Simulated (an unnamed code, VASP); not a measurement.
Two plane-wave programs on SbPt

POSCAR

```
SbPt
1.0
    4.1200000000      0.0000000000      0.0000000000
   -2.0600000000      3.5680246600      0.0000000000
    0.0000000000      0.0000000000      5.4700000000
Sb Pt
2 2
Direct
    0.3333333300      0.6666666700      0.2500000000
    0.6666666700      0.3333333300      0.7500000000
    0.0000000000      0.0000000000      0.0000000000
    0.0000000000      0.0000000000      0.5000000000
```

Contents of INCAR.step1:

```
SYSTEM = SbPt
ALGO = Normal ; EDIFF = 1E-4
ENCUT = 600 ; GGA = PE
ISMEAR = -1 ; LASPH = .TRUE.
LCHARG = .FALSE. ; LREAL = .FALSE.
LWAVE = .TRUE. ; NELM = 80
PREC = Accurate ; SIGMA = 0.1
```

File INCAR.step2:

```
SYSTEM = SbPt
ALGO = Normal ; EDIFF = 1E-7
EDIFFG = -0.01 ; ENCUT = 600
IBRION = 2 ; ISIF = 3
ISMEAR = -1 ; ISTART = 1
LASPH = .TRUE. ; LCHARG = .FALSE.
LMIXTAU = .TRUE. ; LREAL = .FALSE.
LWAVE = .FALSE. ; METAGGA = R2SCAN
NELM = 80 ; NSW = 80
PREC = Accurate ; SIGMA = 0.1
```

The input KPOINTS:

```
k-points
0
G
  9 9 6
  0 0 0
```

Input for the unnamed code:

```yaml
crystal:
  lattice:
    - [4.12, 0.0, 0.0]
    - [-2.06, 3.56802466, 0.0]
    - [0.0, 0.0, 5.47]
  atoms:
    - { symbol: Sb, position: [0.33333333, 0.66666667, 0.25] }
    - { symbol: Sb, position: [0.66666667, 0.33333333, 0.75] }
    - { symbol: Pt, position: [0.0, 0.0, 0.0] }
    - { symbol: Pt, position: [0.0, 0.0, 0.5] }
  symmetry: { tolerance: 0.0003 }
hamiltonian:
  xc: r2scan
  pseudopotentials: { kind: paw, paw: { folder: soft_1 } }
basis:
  ecutwfc: 500
magnetization:
  spin_polarized: false
scf:
  occupations: { method: fermi_dirac, width: 0.1 }
kpoints:
  mp_grid: { grid: [9, 9, 6], shift: [0, 0, 0] }
output:
  forces: true
  stress: true
  eigenvalues: true
relax:
  max_steps: 60
  cell: {}
```

Alike in both runs: task relaxation of cell and atoms; functional r2SCAN; k mesh 9 × 9 × 6; occupations fermi-dirac, width 0.1 eV; no spin polarisation.

|  | VASP | unnamed code |
| --- | --- | --- |
| version | VASP 6.6.1 | unnamed code |
| potentials or method | VASP PAW PBE potentials, release 64 (Sb, Pt), cutoff 600 eV | PAW plane waves |
| valence electrons in the cell | 30 | 66 |

VASP gave:

| Property | Result |
| --- | --- |
| gap on the k mesh at the Fermi level, each at its own relaxed structure (eV) | none |
| relaxed volume (Å³/atom) | 20.88 |
| relaxed cell length with the largest relative difference (Å) | 4.174 |

Problem. What did the unnamed code give for the same quantities?

Solution. gap on the k mesh at the Fermi level, each at its own relaxed structure (eV): none; relaxed volume (Å³/atom): 20.90; relaxed cell length with the largest relative difference (Å): 4.177.

VASP's potentials were made for PBE, not for r2SCAN. A gap of «none» marks a metal or a gap that the smearing closes. VASP's potentials hold 30 valence electrons a cell and the unnamed code's 66, so a difference there can come from the potentials and not from the codes.

Neither program's run includes spin-orbit coupling.

Time and hardware:

- unnamed code: 17 s of wall time on 2 threads of an AMD EPYC 9R45 (Zen 5), started by `dft run input.yaml --threads 2 --pin off --max-ram 5632MiB --backend cpu --events-out ev --progress --plain --runs-dir out`.

Each run was timed once on a shared host, so it is rough. The unnamed code's time covers its whole relaxation, of 5 steps. The unnamed code was a development build.
